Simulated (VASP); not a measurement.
Runs of VASP 6.6.1 on PbSe. The structure is that of space group Fm-3m (No. 225), or close to it. The cells are those of the table. 

| task | level | potentials or basis | cell | gap on the mesh (eV) | pressure (GPa) |
| --- | --- | --- | --- | --- | --- |
| single point | LDA | VASP PAW LDA potentials, release 64 (Pb_d, Se) | a = 4.271 Å, angles 60.0°, 2 atoms | 0.03 | 0.1 |
| relaxation of cell and atoms | PBE | VASP PAW PBE potentials, release 64 (Pb_d, Se) | relaxed from a = 4.328 Å, angles 60.0°, 2 atoms | 0.44 | 0.0 |
| single point | PBE | VASP PAW PBE potentials, release 64 (Pb_d, Se) | a = 4.395 Å, angles 60.0°, 2 atoms | 0.44 | 0.0 |
| single point | PBE+D4 | VASP PAW PBE potentials, release 64 (Pb_d, Se) | a = 4.336 Å, angles 60.0°, 2 atoms | (a) | 0.0 |
| relaxation of cell and atoms | PBE+D4 | VASP PAW PBE potentials, release 64 (Pb_d, Se) | relaxed from a = 4.328 Å, angles 60.0°, 2 atoms | 0.29 | 0.3 |

Alike in all rows: no spin polarisation; k mesh 6 × 6 × 6; cutoff (eV) 500; smearing gaussian 0.01 eV.

Problem. Estimate the missing entries.

Solution. (a) 0.31.

Caveats: spin-orbit coupling is left out, which moves the levels of the heavy elements; the relaxation stopped at its first step, so nothing moved (at least some runs).

A k mesh can miss the band edges, and the runs leave out spin-orbit coupling on Pb, Se.

Wall-clock times with 2 atoms in the input: PBE+D4 single point, 5.8 s; PBE+D4 cell relaxation, 9.9 s; PBE single point, 10 s; LDA single point, 18 s; PBE cell relaxation, 50 s. They ran on one MPI rank of Intel Xeon (Emerald Rapids) or Intel Xeon 8481C. Launch command: `mpirun -np 1 vasp_std > vasp.out`. Each time covers all that its run computed. The hosts were shared with other jobs, which can slow a run.
